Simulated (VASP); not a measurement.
Here is a VASP 6.6.1 calculation.

The input POSCAR:

```
HCl
1.0
    8.5114910000      0.0000000000      0.0000000000
    0.0000000000      8.4770210000      0.0000000000
    0.0000000000      0.0000000000      8.4785760000
Cl H
12 12
Direct
    0.1562828416      0.0507253668      0.3121986522
    0.8679090420      0.8051295378      0.5455633116
    0.6366452129      0.1857020291      0.2790798832
    0.3202259158      0.0837086519      0.9383887106
    0.7335377550     -0.0147811360      0.8944072684
    0.9926932896      0.3795555066      0.6063754102
    0.4663812721      0.7127621838      0.1599914891
    0.9441941488      0.7027586696      0.1462155909
    0.1723904778      0.7278854211      0.8249380556
    0.5433478106      0.4633467347      0.6253762424
    0.4520829547      0.8839308054      0.5695413947
   -0.0466780732      0.3244064159      1.0104291098
    0.2412268309      0.0736343581      0.1877202021
    0.9155152722      0.8094352957      0.4028270785
    0.5835992777      0.3015092212      0.3556847282
    0.2122189872      0.0019464385      0.8530323960
    0.6120196802      0.0748022212      0.8826718072
    1.0894565946      0.4702241507      0.6856575916
    0.5435122941      0.8310938477      0.1146772760
    0.9653185323      0.5568583586      0.1735550876
    0.2849794472      0.7358717172      0.7305354107
    0.5876408728      0.5000105580      0.4834184420
    0.3639550344      0.8685244498      0.4431758352
    0.0580509337      0.2706611202      0.9055176247
```

The input INCAR.step1:

```
SYSTEM = HCl
  ALGO = Normal
  EDIFF = 1E-5
  ENCUT = 440
  GGA = PE
  GGA_COMPAT = .False.
  ISMEAR = -1
  LASPH = .True.
  LCHARG = .False.
  LREAL = .False.
  LWAVE = .True.
  NBANDS = 66
  NELM = 120
  PREC = Accurate
  SIGMA = 0.02
```

INCAR.step2

```
SYSTEM = HCl
  ALGO = Normal
  EDIFF = 1E-6
  ENCUT = 440
  GGA_COMPAT = .False.
  ISIF = 2
  ISMEAR = -1
  ISTART = 1
  IVDW = 12
  LASPH = .True.
  LCHARG = .False.
  LMIXTAU = .True.
  LREAL = .False.
  LWAVE = .False.
  METAGGA = R2SCAN
  NBANDS = 66
  NELM = 120
  PREC = Accurate
  SIGMA = 0.02
  VDW_A1 = 0.49484001
  VDW_A2 = 5.73083694
  VDW_S6 = 1.0
  VDW_S8 = 0.78981345
```

File KPOINTS:

```
k-points
0
Gamma
  1 1 1
  0 0 0
```

Potentials or basis: VASP PAW PBE potentials, release 64 (Cl, H).

The run is started by

```console
$ cat potpaw_PBE.64/Cl/POTCAR potpaw_PBE.64/H/POTCAR > POTCAR
$ cp INCAR.step1 INCAR
$ mpirun -np 1 vasp_gam > vasp.out
$ cp INCAR.step2 INCAR
$ mpirun -np 1 vasp_gam > vasp.out
```

(1) Estimate the dispersion energy per atom.

(2) Predict the largest force.

(3) What does it give for the pressure?

Answers

(1) -0.032 eV.

(2) 1.613 eV/Å.

(3) -0.1 GPa.

Caveat: the k points lie up to 0.74 Å⁻¹ apart; the atoms stand as in a frame of molecular dynamics; the PAW data sets were made with another functional, which shifts forces and pressure a little.

Run time: the r2SCAN+D3(BJ) single point behind this (24 atoms in its input) took 9 min on one MPI rank of Intel Xeon 8481C. The host was shared with other jobs.
